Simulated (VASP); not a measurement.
# Si2Mo (I4/mmm) in VASP: a series of runs

Si2Mo is run at these levels: PBE; tasks: single point.

All numbers are computed with VASP 6.6.1; they aren't measurements. Logs are shortened: lines on timing, memory, paths and dates and some standing lists are left out, and cuts for length are marked.

### 1 The cell of the first run

Symmetry: I4/mmm, No. 139, tetragonal system. Conventional cell: a = 3.209 Å, b = 3.209 Å, c = 7.991 Å, α = 90.00°, β = 90.00°, γ = 90.00°. Si (site symmetry 4mm) has 5 Mo at 2.62 to 2.68 Å and 9 Si at 2.63 to 3.21 Å within 3.5 Å. Within 3.5 Å of Mo (site symmetry 4/mmm) lie 10 Si at 2.62 to 2.68 Å and 4 Mo at 3.21 Å.

### 2 Single point, PBE (uniaxial strain along c: +1.5 %, then relaxed in part)

The input, INCAR:

```
PREC     = Accurate       # precision mode
ENCUT    = 520            # plane-wave cutoff, eV
EDIFF    = 1E-6           # SCF threshold, eV
ISMEAR   = 0              # smearing method
SIGMA    = 0.1            # smearing width, eV
LREAL    = F              # projectors in reciprocal space
LASPH    = T              # aspherical terms in the spheres
NELM     = 80             # most SCF steps
ALGO     = Normal         # electronic algorithm
ISIF     = 2              # what is computed and relaxed
LWAVE    = F              # write WAVECAR
LCHARG   = F              # write CHGCAR
GGA      = PE             # functional
NBANDS   = 31             # bands
```

The input, KPOINTS:

```
regular mesh
0
Gamma
  12 12 6
```

The input, POSCAR:

```
Si2Mo
1.0
    3.2088443530      0.0000000000      0.0000000000
    0.0000000000      3.2088443530      0.0000000000
    0.0000000000      0.0000000000      7.9911152823
Si Mo
4 2
Direct
    0.0000000000      0.0000000000      0.3355259201
    0.5000000000      0.5000000000      0.1644740799
    0.5000000000      0.5000000000      0.8355259201
    0.0000000000      0.0000000000      0.6644740799
    0.0000000000      0.0000000000      0.0000000000
    0.5000000000      0.5000000000      0.5000000000
```

Potentials or basis: VASP PAW PBE potentials, release 64 (Si, Mo_sv).

Command:

```bash
$ cat potpaw_PBE.64/Si/POTCAR potpaw_PBE.64/Mo_sv/POTCAR > POTCAR
$ mpirun -np 1 vasp_std > vasp.out
```

OUTCAR:

```text
PREC = Accurate
   ENCUT = 520
   EDIFF = 1E-6
   ISMEAR = 0
   LREAL = F
   LASPH = T
   NELM = 80
   ISIF = 2
   GGA = PE

 ion  position               nearest neighbor table
   1  0.000  0.000  0.336-   6 2.62   6 2.62   6 2.62   6 2.62   4 2.63   2 2.65   2 2.65   2 2.65
                             2 2.65   5 2.68
   2  0.500  0.500  0.164-   5 2.62   5 2.62   5 2.62   5 2.62   3 2.63   1 2.65   1 2.65   1 2.65
                             1 2.65   6 2.68
   3  0.500  0.500  0.836-   5 2.62   5 2.62   5 2.62   5 2.62   2 2.63   4 2.65   4 2.65   4 2.65
                             4 2.65   6 2.68
   4  0.000  0.000  0.664-   6 2.62   6 2.62   6 2.62   6 2.62   1 2.63   3 2.65   3 2.65   3 2.65
                             3 2.65   5 2.68
   5  0.000  0.000  0.000-   2 2.62   3 2.62   2 2.62   3 2.62   2 2.62   3 2.62   2 2.62   3 2.62
                             1 2.68   4 2.68
   6  0.500  0.500  0.500-   1 2.62   4 2.62   1 2.62   4 2.62   1 2.62   4 2.62   1 2.62   4 2.62
                             3 2.68   2 2.68

  LATTYP: Found a simple tetragonal cell.
 ALAT       =     3.2088443530
 C/A-ratio  =     2.4903405722

  Lattice vectors:

 A1 = (   3.2088443530,   0.0000000000,   0.0000000000)
 A2 = (   0.0000000000,   3.2088443530,   0.0000000000)
 A3 = (   0.0000000000,   0.0000000000,   7.9911152823)

Analysis of symmetry for initial positions (statically):
=====================================================================
 Subroutine PRICEL returns following result:

  LATTYP: Found a body centered tetragonal cell.
 ALAT       =     3.2088443530
 C/A-ratio  =     2.4903405722

  Lattice vectors:

 A1 = (  -1.6044221765,   1.6044221765,   3.9955576412)
 A2 = (   1.6044221765,  -1.6044221765,   3.9955576411)
 A3 = (   1.6044221765,   1.6044221765,  -3.9955576412)

   2 primitive cells build up your supercell.

 Routine SETGRP: Setting up the symmetry group for a
 simple tetragonal supercell.

 Subroutine GETGRP returns: Found 16 space group operations
 (whereof 16 operations were pure point group operations)
 out of a pool of 16 trial point group operations.

The static configuration has the point symmetry D_4h.

Analysis of symmetry for dynamics (positions and initial velocities):
=====================================================================
 Subroutine PRICEL returns following result:

  LATTYP: Found a body centered tetragonal cell.
 ALAT       =     3.2088443530
 C/A-ratio  =     2.4903405722

  Lattice vectors:

 A1 = (  -1.6044221765,   1.6044221765,   3.9955576412)
 A2 = (   1.6044221765,  -1.6044221765,   3.9955576411)
 A3 = (   1.6044221765,   1.6044221765,  -3.9955576412)

   2 primitive cells build up your supercell.

 Routine SETGRP: Setting up the symmetry group for a
 simple tetragonal supercell.

 Subroutine GETGRP returns: Found 16 space group operations
 (whereof 16 operations were pure point group operations)
 out of a pool of 16 trial point group operations.

The dynamic configuration has the point symmetry D_4h.

 Subroutine INISYM returns: Found 16 space group operations
 (whereof 16 operations are pure point group operations),
 and found     2 'primitive' translations

----------------------------------------------------------------------------------------

                                     Primitive cell

  volume of cell :      41.1410

  direct lattice vectors                    reciprocal lattice vectors
    -1.604422177  1.604422176  3.995557641    -0.000000000  0.311638674  0.125138978
     1.604422176 -1.604422176  3.995557641     0.311638674  0.000000000  0.125138978
     1.604422177  1.604422177 -3.995557641     0.311638674  0.311638674  0.000000000

  length of vectors
     4.594869085  4.594869085  4.594869085     0.335824995  0.335824995  0.440723640

  position of ions in fractional coordinates (direct lattice)
     0.335525920  0.335525920  0.000000000
     0.664474080  0.664474080  0.000000000
     0.000000000  0.000000000  0.000000000

  ion indices of the primitive-cell ions
   primitive index   ion index
                 1           1
                 2           4
                 3           5

----------------------------------------------------------------------------------------

 KPOINTS: regular mesh

Automatic generation of k-mesh.
 Grid dimensions read from file:
 generate k-points for:   12   12    6

 Generating k-lattice:

  Cartesian coordinates                     Fractional coordinates (reciprocal lattice)
     0.025969890  0.000000000  0.000000000     0.083333333  0.000000000  0.000000000
     0.000000000  0.025969890  0.000000000     0.000000000  0.083333333  0.000000000
     0.000000000  0.000000000  0.020856496     0.000000000  0.000000000  0.166666667

  Length of vectors
     0.025969890  0.025969890  0.020856496

  Shift w.r.t. Gamma in fractional coordinates (k-lattice)
     0.000000000  0.000000000  0.000000000

 Subroutine IBZKPT returns following result:
 ===========================================

 Found    112 irreducible k-points:

 Following reciprocal coordinates:
            Coordinates               Weight
  0.000000  0.000000  0.000000      1.000000
  0.083333  0.000000  0.000000      4.000000
  0.166667  0.000000  0.000000      4.000000
  0.250000  0.000000  0.000000      4.000000
  0.333333  0.000000  0.000000      4.000000
  0.416667  0.000000  0.000000      4.000000
[... 16 lines left out ...]
  0.333333  0.333333  0.000000      4.000000
  0.416667  0.333333  0.000000      8.000000
 [... further k-points ...]
   k-points           NKPTS =    112   k-points in BZ     NKDIM =    112   number of bands    NBANDS=     31
   number of dos      NEDOS =    301   number of ions     NIONS =      6
   total plane-waves  NPLWV =  34560
   dimension x,y,z NGX =    24 NGY =   24 NGZ =   60
   dimension x,y,z NGXF=    48 NGYF=   48 NGZF=  120
   ions per type =               4   2
   NGX,Y,Z   is equivalent  to a cutoff of  12.43, 12.43, 12.48 a.u.
   NGXF,Y,Z  is equivalent  to a cutoff of  24.87, 24.87, 24.96 a.u.
 SYSTEM =  unknown system
   PREC   = accura    normal or accurate (medium, high low for compatibility)
   ISTART =      0    job   : 0-new  1-cont  2-samecut
   ICHARG =      2    charge: 1-file 2-atom 10-const
   ISPIN  =      1    spin polarized calculation?
   LNONCOLLINEAR =      F non collinear calculations
   LSORBIT =      F    spin-orbit coupling
   LASPH  =      T    aspherical Exc in radial PAW
   ENCUT  =  520.0 eV  38.22 Ry    6.18 a.u.   5.97  5.97 14.86*2*pi/ulx,y,z
   NELM   =     80;   NELMIN=  2; NELMDL= -5     # of ELM steps
   EDIFF  = 0.1E-05   stopping-criterion for ELM
   LREAL  =      F    real-space projection
   EDIFFG = 0.1E-04   stopping-criterion for IOM
   NSW    =      0    number of steps for IOM
   IBRION =     -1    ionic relax: 0-MD 1-quasi-New 2-CG
   NFREE  =      0    steps in history (QN), initial steepest desc. (CG)
   ISIF   =      2    stress and relaxation
   ISYM   =      2    0-nonsym 1-usesym 2-fastsym
   POTIM  = 0.5000    time-step for ionic-motion
   TEBEG  =    0.0;   TEEND  =   0.0 temperature during run
   PSTRESS=    0.0 pullay stress
   NELECT =      44.0000    total number of electrons
   NUPDOWN=      -1.0000    fix difference up-down
   EMIN   =  10.00;   EMAX   =-10.00  energy-range for DOS
   EFERMI =   0.00;   METHOD = LEGACY
   ISMEAR =     0;   SIGMA  =   0.10  broadening in eV -4-tet -1-fermi 0-gaus
   EFERMI_NEDOS =   21; number of points for ismear=-14 and -15
   IALGO  =     38    algorithm
   IMIX   =      4    mixing-type and parameters
     AMIX     =   0.40;   BMIX     =  1.00
     AMIX_MAG =   1.60;   BMIX_MAG =  1.00
  volume/ion in A,a.u.               =      13.71        92.54
  Fermi-wavevector in a.u.,A,eV,Ry     =   1.328793  2.511056 24.023700  1.765692
  Thomas-Fermi vector in A             =   2.458004
   LORBIT       =      0    0 simple, 1 ext, 2 COOP (PROOUT), +10 PAW based schemes
   GGA     = PE    functional components
   LHFCALC =     F    Hartree Fock is set to
   AEXX    =    0.0000 exact exchange contribution
   IVDW    =     0    specifies the selected vdW correction
   LEPSILON=     F    determine dielectric tensor
   LRPA    =     F    only Hartree local field effects (RPA)
 non-spin polarized calculation
 Gauss-broadening in eV      SIGMA  =   0.10
  energy-cutoff  :      520.00
  volume of cell :       82.28
 maximum number of plane-waves:      2242
 NGX is ok and might be reduce to    24

 number of electron      44.0000008 magnetization

 Free energy of the ion-electron system (eV)
  ---------------------------------------------------
  ext. energy  EPLUGINS =         0.00000000
  ---------------------------------------------------
  free energy    TOTEN  =       -46.49875433 eV

  energy without entropy =      -46.49557111  energy(sigma->0) =      -46.49716272

 E-fermi :  12.0065     XC(G=0): -12.3238

 val. band max:       12.0051051094   @ k =   0.0833   0.0000   0.1667
 cond. band min:      12.0168365982   @ k =   0.0833   0.0000   0.5000
 fundamental gap:      0.0117314889
 Fermi energy:        12.0065009747

 k-point     1 :       0.0000    0.0000    0.0000
  band No.  band energies     occupation
      1     -48.8091      2.00000
      2     -48.8087      2.00000
      3     -22.9767      2.00000
      4     -22.9568      2.00000
      5     -22.8705      2.00000
      6     -22.8705      2.00000
[... 23 lines left out ...]
     30      16.2915      0.00000
     31      16.7231      0.00000

 k-point     2 :       0.0833    0.0000    0.0000
  band No.  band energies     occupation
      1     -48.8079      2.00000
      2     -48.8075      2.00000
      3     -22.9743      2.00000
      4     -22.9552      2.00000
      5     -22.8873      2.00000
      6     -22.8860      2.00000
[... 23 lines left out ...]
     30      16.4954      0.00000
     31      16.9586      0.00000

 k-point     3 :       0.1667    0.0000    0.0000
  band No.  band energies     occupation
      1     -48.8047      2.00000
      2     -48.8044      2.00000
      3     -22.9677      2.00000
      4     -22.9506      2.00000
      5     -22.9328      2.00000
      6     -22.9317      2.00000
[... 23 lines left out ...]
     30      17.0008      0.00000
     31      17.0023      0.00000

 k-point     4 :       0.2500    0.0000    0.0000
  band No.  band energies     occupation
      1     -48.8003      2.00000
      2     -48.8000      2.00000
      3     -22.9943      2.00000
      4     -22.9936      2.00000
      5     -22.9585      2.00000
      6     -22.9446      2.00000
[... 23 lines left out ...]
     30      16.9971      0.00000
     31      17.5839      0.00000

 k-point     5 :       0.3333    0.0000    0.0000
  band No.  band energies     occupation
      1     -48.7959      2.00000
      2     -48.7957      2.00000
      3     -23.0553      2.00000
      4     -23.0548      2.00000
      5     -22.9489      2.00000
      6     -22.9390      2.00000
[... 23 lines left out ...]
     30      17.1605      0.00000
     31      17.2675      0.00000
[... 542 lines left out ...]
     30      16.3692      0.00000
     31      16.4669      0.00000

 k-point    22 :       0.5000    0.2500    0.0000
  band No.  band energies     occupation
      1     -48.7830      2.00000
      2     -48.7830      2.00000
      3     -23.0966      2.00000
      4     -23.0966      2.00000
      5     -22.9628      2.00000
      6     -22.9628      2.00000
[... 23 lines left out ...]
     30      15.8760      0.00000
     31      17.2699      0.00000

 k-point    23 :       0.3333    0.3333    0.0000
  band No.  band energies     occupation
      1     -48.7831      2.00000
      2     -48.7830      2.00000
      3     -23.0331      2.00000
      4     -23.0311      2.00000
      5     -23.0274      2.00000
      6     -23.0250      2.00000
[... 23 lines left out ...]
     30      15.7728      0.00000
     31      16.8723      0.00000

 k-point    24 :       0.4167    0.3333    0.0000
  band No.  band energies     occupation
      1     -48.7799      2.00000
      2     -48.7799      2.00000
      3     -23.0717      2.00000
      4     -23.0717      2.00000
      5     -23.0228      2.00000
      6     -23.0225      2.00000
[... 23 lines left out ...]
     30      15.7985      0.00000
     31      17.1880      0.00000

 [... further k-points ...]
[... 5 lines left out ...]
  --------------------------------------------------------------------------------------
  -------------------------------------------------------------------------------------
  Total        0.1026178      0.1026178     -3.2654780      0.0000000      0.0000000      0.0000000
  in kB        1.9981516      1.9981516    -63.5847023      0.0000000      0.0000000      0.0000000
  external PRESSURE =     -19.8627997 kB  Pullay stress =       0.0000000 kB

 VOLUME and BASIS-vectors are now :
 -----------------------------------------------------------------------------
  energy-cutoff  :      520.00
  volume of cell :       82.28
      direct lattice vectors                 reciprocal lattice vectors
     3.208844353  0.000000000  0.000000000     0.311638674  0.000000000  0.000000000
     0.000000000  3.208844353  0.000000000     0.000000000  0.311638674  0.000000000
     0.000000000  0.000000000  7.991115282     0.000000000  0.000000000  0.125138978

 POSITION                                       TOTAL-FORCE (eV/Angst)
 -----------------------------------------------------------------------------------
      0.00000      0.00000      2.68123         0.000000     -0.000000     -0.004493
      1.60442      1.60442      1.31433         0.000000     -0.000000      0.004493
      1.60442      1.60442      6.67678         0.000000      0.000000     -0.004493
      0.00000      0.00000      5.30989         0.000000     -0.000000      0.004493
      0.00000      0.00000      0.00000         0.000000      0.000000      0.000000
      1.60442      1.60442      3.99556        -0.000000     -0.000000      0.000000
 -----------------------------------------------------------------------------------
    total drift:                                0.000000      0.000000     -0.000000

  FREE ENERGIE OF THE ION-ELECTRON SYSTEM (eV)
  ---------------------------------------------------
  free  energy   TOTEN  =       -46.4987543348 eV

  energy  without entropy=      -46.4955711060  energy(sigma->0) =      -46.49716272
```

Run time: 74 s. Hardware: 1 thread of Intel Xeon 6975P-C (Granite Rapids), shared host; peak memory 0.33 GiB.

What came out:

```
Free energy            : -46.4988 eV
Pressure               : -2.0 GPa
Largest force          : 0.004 eV/Å
Band gap on the k mesh : zero (bands 22 and 23 overlap by 0.81 eV)
```

Forces in eV/Å, atoms in the order of the input:
```
Si   0.000  0.000 -0.004
Si   0.000  0.000  0.004
Si   0.000  0.000 -0.004
Si   0.000  0.000  0.004
Mo   0.000  0.000  0.000
Mo   0.000  0.000  0.000
```

Stress tensor (GPa, compression positive):
```
 0.20  0.00  0.00
 0.00  0.20  0.00
 0.00  0.00 -6.36
```

Levels at points of the mesh, in eV from the Fermi level:
```tsv
k point	band 18	band 19	band 20	band 21	band 22	band 23	band 24	band 25	band 26	band 27
(0.00, 0.00, 0.00)	-2.17	-0.65	-0.65	-0.44	-0.44	0.36	0.48	3.05	3.23	3.47
(0.50, 0.00, 0.00)	-2.58	-2.48	-2.48	-0.67	-0.67	1.77	1.77	3.13	3.13	3.37
(0.50, 0.50, 0.00)	-4.39	-3.14	-3.14	-1.28	-1.28	2.24	2.24	2.53	2.53	2.84
(0.00, 0.00, 0.50)	-2.02	-2.02	-2.02	0.42	0.42	1.62	1.62	1.62	1.62	1.79
(0.50, 0.00, 0.50)	-2.59	-2.52	-2.52	-0.50	-0.50	2.17	2.17	3.10	3.10	3.74
(0.50, 0.50, 0.50)	-2.81	-2.16	-2.16	-2.16	-2.16	0.10	0.10	2.24	2.24	3.80
```

Caveat: the cell differs from its parent crystal (uniaxial strain along c: +1.5 %, then relaxed in part); the stress differs along the axes, from -6 to 0 GPa.

### 3 Single point, PBE (uniaxial strain along c: +3.0 %)

Changes to INCAR since step 2:

```diff
@@ -7,3 +7,3 @@
 LASPH    = T              # aspherical terms in the spheres
-NELM     = 80             # most SCF steps
+NELM     = 60             # most SCF steps
 ALGO     = Normal         # electronic algorithm
```

KPOINTS is that of step 2.

Changes to POSCAR since step 2:

```diff
@@ -2,5 +2,5 @@
 1.0
-    3.2088443530      0.0000000000      0.0000000000
-    0.0000000000      3.2088443530      0.0000000000
-    0.0000000000      0.0000000000      7.9911152823
+    3.1927210178      0.0000000000      0.0000000000
+    0.0000000000      3.1927210178      0.0000000000
+    0.0000000000      0.0000000000      8.1092105820
 Si Mo
```

Potentials or basis: VASP PAW PBE potentials, release 64 (Si, Mo_sv).

Command:

```bash
$ cat potpaw_PBE.64/Si/POTCAR potpaw_PBE.64/Mo_sv/POTCAR > POTCAR
$ mpirun -np 1 vasp_std > vasp.out
```

Wall time 74 s (1 thread of Intel Xeon 6975P-C (Granite Rapids), shared host); peak memory 0.33 GiB.

It converged, with:

* Free energy: -46.4263 eV
* Pressure: -3.0 GPa
* Largest force: 0.032 eV/Å
* Band gap on the k mesh: zero (bands 22 and 23 overlap by 0.81 eV)

Forces in eV/Å, atoms in the order of the input:
```
Si   0.000  0.000  0.032
Si   0.000  0.000 -0.032
Si   0.000  0.000  0.032
Si   0.000  0.000 -0.032
Mo   0.000  0.000  0.000
Mo   0.000  0.000  0.000
```

Stress tensor (GPa, compression positive):
```
  1.37   0.00   0.00
  0.00   1.37   0.00
  0.00   0.00 -11.63
```

Levels at points of the mesh, in eV from the Fermi level:
| k point | band 20 | band 21 | band 22 | band 23 | band 24 | band 25 |
| --- | --- | --- | --- | --- | --- | --- |
| (0.00, 0.00, 0.00) | -0.70 | -0.35 | -0.35 | 0.41 | 0.51 | 3.10 |
| (0.50, 0.00, 0.00) | -2.42 | -0.64 | -0.64 | 1.71 | 1.71 | 3.06 |
| (0.50, 0.50, 0.00) | -3.28 | -1.30 | -1.30 | 2.26 | 2.26 | 2.42 |
| (0.00, 0.00, 0.50) | -1.99 | 0.46 | 0.46 | 1.61 | 1.61 | 1.61 |
| (0.50, 0.00, 0.50) | -2.46 | -0.50 | -0.50 | 2.17 | 2.17 | 3.15 |
| (0.50, 0.50, 0.50) | -2.25 | -2.25 | -2.25 | -0.05 | -0.05 | 2.26 |

Caveat: the cell differs from its parent crystal (uniaxial strain along c: +3.0 %); the stress differs along the axes, from -12 to 1 GPa.

The gap in the log of VASP goes by the Fermi energy; the results here count the filled bands.